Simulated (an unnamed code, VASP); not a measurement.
# Two plane-wave programs on B2P3

```
B P
1.0
     5.30806    0.00000    0.00000
    -2.65403    4.59692    0.00000
     0.00000    0.00000    2.99204
B P
2 3
Cartesian
  0.0000 3.0646 0.0000
  2.6540 1.5323 0.0000
  2.6540 0.0000 1.4960
  -1.3270 2.2985 1.4960
  1.3270 2.2985 1.4960
```

Alike in both runs: task relaxation of cell and atoms; functional PBE; k mesh 12 × 12 × 12; occupations gaussian, width 0.1 eV; no spin polarisation.

```csv
,VASP,unnamed code
version,VASP 6.6.1,unnamed code
potentials or method,"VASP PAW PBE potentials, release 64 (B, P)","scalar-relativistic, plane waves, PAW"
plane-wave cutoff (eV),600,420
valence electrons in the cell,21,21
```

```tsv
	VASP	unnamed code	unnamed code less VASP
gap on the k mesh at the Fermi level, each at its own relaxed structure (eV)	none	none	-
relaxed volume (Å³/atom)	14.54	14.57	+0.030
relaxed length of the cell vector where the two differ most in proportion (Å)	5.321	5.324	+0.0038
```

A gap of «none» marks a metal or a gap that the smearing closes.

Time and hardware:

- unnamed code: 100 s of wall time on 1 thread of an AMD EPYC (Zen 3), started by `dft run input.yaml --threads 1 --pin off --max-ram 2560MiB --backend cpu --events-out ev --progress --plain --runs-dir out`.

Each time is that of a single run on a host shared with other jobs, which can slow it. The unnamed code's time covers its whole relaxation, of 6 steps. The unnamed code was a development build. These times show the scale of the cost.
